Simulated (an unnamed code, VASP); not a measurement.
# AlN in VASP and in the unnamed code

File INCAR:

```
SYSTEM = AlN
  PREC = Accurate
  ENCUT = 600
  EDIFF = 1E-7
  ISMEAR = 0
  SIGMA = 0.02
  LREAL = .FALSE.
  LASPH = .TRUE.
  NELM = 100
  ALGO = Normal
  ISIF = 3
  LWAVE = .FALSE.
  LCHARG = .FALSE.
  GGA = CA
  IBRION = 2
  NSW = 100
  EDIFFG = -0.005
```

The input KPOINTS:

```
regular mesh
0
G
  12 12 6
  0 0 0
```

File POSCAR:

```
AlN
1.0
    3.1110021516      0.0000000000      0.0000000000
   -1.5555010758      2.6942068945      0.0000000000
    0.0000000000      0.0000000000      4.9780000000
Al N
2 2
Direct
    0.3333333333      0.6666666667      0.0000000000
    0.6666666667      0.3333333333      0.5000000000
    0.3333333333      0.6666666667      0.3850000000
    0.6666666667      0.3333333333      0.8850000000
```

Input for the unnamed code:

```yaml
crystal:
  lattice:
    - [3.1110021516, 0.0, 0.0]
    - [-1.5555010758, 2.6942068945, 0.0]
    - [0.0, 0.0, 4.978]
  atoms:
    - { symbol: Al, position: [0.3333333333, 0.6666666667, 0.0] }
    - { symbol: Al, position: [0.6666666667, 0.3333333333, 0.5] }
    - { symbol: "N", position: [0.3333333333, 0.6666666667, 0.385] }
    - { symbol: "N", position: [0.6666666667, 0.3333333333, 0.885] }
basis:
  ecutwfc: 420
kpoints:
  mp_grid: { grid: [12, 12, 6] }
hamiltonian:
  xc: lda
scf:
  occupations: { method: gaussian, width: 0.02 }
output:
  forces: true
  stress: true
  eigenvalues: true
  write_density: true
  write_potential: true
  elf: true
  volumetric_format: npy
relax:
  adjacent_minimum: "off"
  f_tol: 0.005
  max_steps: 80
  cell: { stress_tol: 0.05 }
```

Alike in both runs: task relaxation of cell and atoms; functional LDA; k mesh 12 × 12 × 6; occupations gaussian, width 0.02 eV; no spin polarisation.

|  | VASP | unnamed code |
| --- | --- | --- |
| version | VASP 6.6.1 | unnamed code |
| potentials or method | VASP PAW LDA potentials, release 64 (Al, N) | scalar-relativistic, plane waves, PAW |
| plane-wave cutoff (eV) | 600 | 420 |
| valence electrons in the cell | 16 | 16 |

|  | VASP | unnamed code | unnamed code less VASP |
| --- | --- | --- | --- |
| gap on the k mesh at the Fermi level, each at its own relaxed structure (eV) | 4.40 | 4.42 | +0.015 |
| relaxed volume (Å³/atom) | 10.24 | 10.21 | -0.027 |
| relaxed length of the cell vector where the two differ most in proportion (Å) | 4.948 | 4.943 | -0.0053 |

LDA's correlation is that of Perdew and Zunger in VASP and of Perdew and Wang (1992) in the unnamed code.

Cost of the runs:

- unnamed code: 35 s of wall time on 1 thread of an Intel Xeon Platinum 8259CL (Skylake/Cascade Lake), started by `dft run input.yaml --threads 1 --pin off --max-ram 3072MiB --backend cpu --events-out ev --progress --plain --runs-dir out`.

Each time is that of a single run on a shared host, so it is rough. The unnamed code's time covers its whole relaxation, of 7 steps. The unnamed code was a development build. These times show the scale of the cost.
